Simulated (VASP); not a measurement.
Here is a VASP 6.6.1 calculation.

INCAR

```
PREC = Accurate
ENCUT = 520
EDIFF = 1E-6
ISMEAR = -1
SIGMA = 0.086
LREAL = Auto
LASPH = True
NELM = 100
ALGO = Normal
ISIF = 2
LWAVE = False
LCHARG = False
GGA = PE
NBANDS = 126
```

Contents of KPOINTS:

```
regular mesh
0
Gamma
  2 2 2
```

File POSCAR:

```
GaN
1.0
    5.4304480000      0.0000000000      0.0000000000
    0.0000000000      5.4304480000      0.0000000000
    0.0000000000      0.0000000000      8.1456720000
Ga N
12 12
Direct
   -0.0024902181     -0.0057461189      0.0004828331
    0.0308922947     -0.0086164162      0.3307067851
   -0.0261057651      0.0073021600      0.6760065959
    0.0127505134      0.4997412736     -0.0229381934
    0.0005642260      0.5189608666      0.3306411061
    0.0010518469      0.5029273828      0.6580260045
    0.4966161171     -0.0106123841      0.0155655666
    0.4938691983     -0.0061239883      0.3304775837
    0.4993402018     -0.0016219656      0.6629152266
    0.5089771599      0.5024010910     -0.0097562239
    0.5013335916      0.5201990701      0.3230073590
    0.4826822759      0.4855759598      0.6712173041
    0.2098022115      0.2289588262      0.1578996797
    0.2779615973      0.2415651526      0.5109513371
    0.2656259668      0.2867444822      0.8373986824
    0.2744165859      0.7104782147      0.1663715406
    0.2341296703      0.7278364511      0.4917082348
    0.2419060085      0.7318900761      0.8324917821
    0.6786101257      0.2490323082      0.1650858272
    0.8314485287      0.2666199916      0.4687307567
    0.7685835496      0.2672271238      0.8609978403
    0.7741497571      0.7878462329      0.1587867766
    0.7469028338      0.7553756154      0.5252825059
    0.7219536952      0.7428142209      0.8425123182
```

Potentials or basis: VASP PAW PBE potentials, release 64 (Ga_d, N).

Command:

```console
$ cat potpaw_PBE.64/Ga_d/POTCAR potpaw_PBE.64/N/POTCAR > POTCAR
$ mpirun -np 1 vasp_std > vasp.out
```

(1) What does it give for the pressure?

(2) What does it give for the band gap on the k mesh?

(3) Predict the largest force.

Answers

(1) 8.3 GPa.

(2) zero (bands 108 and 109 overlap by 0.31 eV).

(3) 3.548 eV/Å.

Caveat: the k points lie up to 0.58 Å⁻¹ apart; the atoms stand as in a frame of molecular dynamics; semilocal functionals underestimate gaps, so a narrow gap can read as zero; forces of over 1 eV/Å act on the atoms, so gaps and moduli don't describe the material at rest.

Timing: the PBE single point behind this (24 atoms in its input) took 18 min (wall time) on one MPI rank of AMD EPYC 7R13 (Zen 3). The host was shared with other jobs.
